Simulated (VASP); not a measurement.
Write the native input for VASP 6.6.1 that does the following.

```yaml
Task: single point
Functional: PBEsol
Potentials_or_basis: VASP PAW PBE potentials, release 64 (Si, Ga_d, C, N)
Cutoff: 520 eV
k_mesh: 3 × 4 × 1
Occupations: fermi-dirac, width 0.05 eV
Spin: no spin polarisation
Dipole_correction: no
Further_INCAR_settings: ALGO = Normal; EDIFF = 1e-06; NBANDS = 66
```

The structure of GaSiCN (an interface model) lies in POSCAR:

```
GaSiCN
1.0
    0.0000000000      0.0000000000      5.0475700000
    3.0760170000      0.0000000000      0.0000000000
    0.0000000000     10.9791400000      0.0000000000
Si Ga C N
4 4 4 4
Direct
    0.9884010000      0.9841320000      0.1639390000
    0.0057750000      0.5025130000      0.4031880000
    0.5111140000      0.4814670000      0.0778280000
    0.5041700000      0.9982740000      0.3246200000
    0.9991720000      0.0113250000      0.6491290000
    0.0033180000      0.5009600000      0.9085030000
    0.5066250000      0.5037340000      0.5663150000
    0.5138860000      0.9806600000      0.8234290000
    0.3903350000      0.0119840000      0.1641420000
    0.3777080000      0.4750400000      0.4025060000
    0.8746120000      0.4913040000      0.0849650000
    0.8730050000      0.9959950000      0.3288970000
    0.3759870000      0.0004650000      0.6491160000
    0.3627650000      0.4953830000      0.9086750000
    0.8761550000      0.4800570000      0.5656570000
    0.8537200000      0.0260730000      0.8269350000
```

One way to write it, as run:

INCAR

```
SYSTEM = GaSiCN
PREC     = Accurate       ! precision mode
ENCUT    = 520            ! plane-wave cutoff, eV
EDIFF    = 1E-6           ! SCF threshold, eV
ISMEAR   = -1             ! smearing method
SIGMA    = 0.05           ! smearing width, eV
LREAL    = .False.        ! projectors in reciprocal space
LASPH    = .True.         ! aspherical terms in the spheres
NELM     = 120            ! most SCF steps
ALGO     = Normal         ! electronic algorithm
ISIF     = 2              ! what is computed and relaxed
LWAVE    = .False.        ! write WAVECAR
LCHARG   = .False.        ! write CHGCAR
GGA      = PS             ! functional
NBANDS   = 66             ! bands
GGA_COMPAT= .False.
```

KPOINTS

```
Automatic mesh
0
Gamma
  3 4 1
  0 0 0
```

Potentials or basis: VASP PAW PBE potentials, release 64 (Si, Ga_d, C, N).

Command:

```console
$ cat potpaw_PBE.64/Si/POTCAR potpaw_PBE.64/Ga_d/POTCAR potpaw_PBE.64/C/POTCAR potpaw_PBE.64/N/POTCAR > POTCAR
$ mpirun -np 1 vasp_std > vasp.out
```

It gave:

- Pressure: 6.2 GPa
- Largest force: 4.846 eV/Å
- Band gap on the k mesh: 2.69 eV

Caveat: the k points lie up to 0.57 Å⁻¹ apart; the PAW data sets were made with another functional, which shifts forces and pressure a little.

Wall time 110 s on 1 thread of Intel(R) Xeon(R) Processor (Emerald Rapids), on a shared host, peak memory 0.3 GiB.
